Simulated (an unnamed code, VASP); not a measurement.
# Cu3Pd in VASP and in the unnamed code

```
CELL_PARAMETERS angstrom
3.69700 0.00000 0.00000
0.00000 3.69700 0.00000
0.00000 0.00000 3.62241
ATOMIC_POSITIONS crystal
Cu 0.00000 0.50000 0.50000
Cu 0.50000 0.00000 0.50000
Cu 0.50000 0.50000 0.00000
Pd 0.00000 0.00000 0.00000
```

Change from the starting cell: zz strain of -1 %, crystal datasets.

Alike in both runs: task electric field gradients; functional PBEsol; k mesh 11 × 11 × 11; occupations fermi-dirac, width 0.05 eV; no spin polarisation.

```csv
,VASP,unnamed code
version,VASP 6.6.1,unnamed code
potentials or method,"VASP PAW PBE potentials, release 64 (Cu, Pd), cutoff 520 eV","all-electron PAW with datasets made for the crystal, scalar-relativistic"
```

```csv
,VASP,unnamed code,unnamed code less VASP
pressure (GPa),-2.0,-2.4,-0.43
"traceless stress, the component that is largest in VASP (GPa)",0.77,0.78,+0.007
size of Vzz on the site where it differs most (V/Å²),27.6,26.3,-1.27
```

VASP's potentials were made for PBE, not for PBEsol. The unnamed code ran all-electron here, and VASP with PAW potentials.

Time and hardware:

|  | VASP | unnamed code |
| --- | --- | --- |
| wall time | not given | 31 s |
| run on | 1 core | 1 thread |
| processor | Intel Xeon Platinum 8488C (Sapphire Rapids) | Intel Xeon 6975P-C (Granite Rapids) |
| launch command | `mpirun -np 1 vasp_std > vasp.out` | `dft run input.yaml --threads 1 --pin off --max-ram 4096MiB --backend cpu --events-out ev --progress --plain --runs-dir out` |

Each run was timed once on a host shared with other jobs, which can slow it. A run may also have computed things that aren't shown. The unnamed code was a development build.
